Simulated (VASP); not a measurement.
Wanted: the native input for a VASP 6.6.1 run.

```
Task                   : single point
Functional             : PBE
Potentials or basis    : VASP PAW PBE potentials, release 64 (Ni)
Cutoff                 : 520 eV
k mesh                 : 55 × 55 × 55
Occupations            : fermi-dirac, width 0.0612256 eV
Spin                   : no spin polarisation
Dipole correction      : no
Further INCAR settings : ALGO = Normal; EDIFF = 1e-06; NBANDS = 11
```

The structure of Ni lies in POSCAR:

```
Ni
1.0
   -1.3967808690      1.3967808690      1.3967808690
    1.3967808690     -1.3967808690      1.3967808690
    1.3967808690      1.3967808690     -1.3967808690
Ni
1
Direct
    0.0000000000      0.0000000000      0.0000000000
```

These files were run (other wordings do the same):

INCAR

```
PREC = Accurate
ENCUT = 520
EDIFF = 1E-6
ISMEAR = -1
SIGMA = 0.06122561905347299
LREAL = F
LASPH = T
NELM = 80
ALGO = Normal
ISIF = 2
LWAVE = F
LCHARG = F
GGA = PE
NBANDS = 11
```

KPOINTS

```
Automatic mesh
0
Gamma
  55 55 55
```

Potentials or basis: VASP PAW PBE potentials, release 64 (Ni).

Command:

```console
$ cat potpaw_PBE.64/Ni/POTCAR > POTCAR
$ mpirun -np 1 vasp_std > vasp.out
```

It gave:

The pressure is -0.1 GPa and the band gap on the k mesh is zero (band 5 reaches 9.54 eV, above the bottom of band 6 at 8.52 eV).

Caveat: the run has no spin polarisation.

Wall time 3.2 min on 1 thread of Intel(R) Xeon(R) 6975P-C (Granite Rapids), on a shared host, peak memory 0.58 GiB.
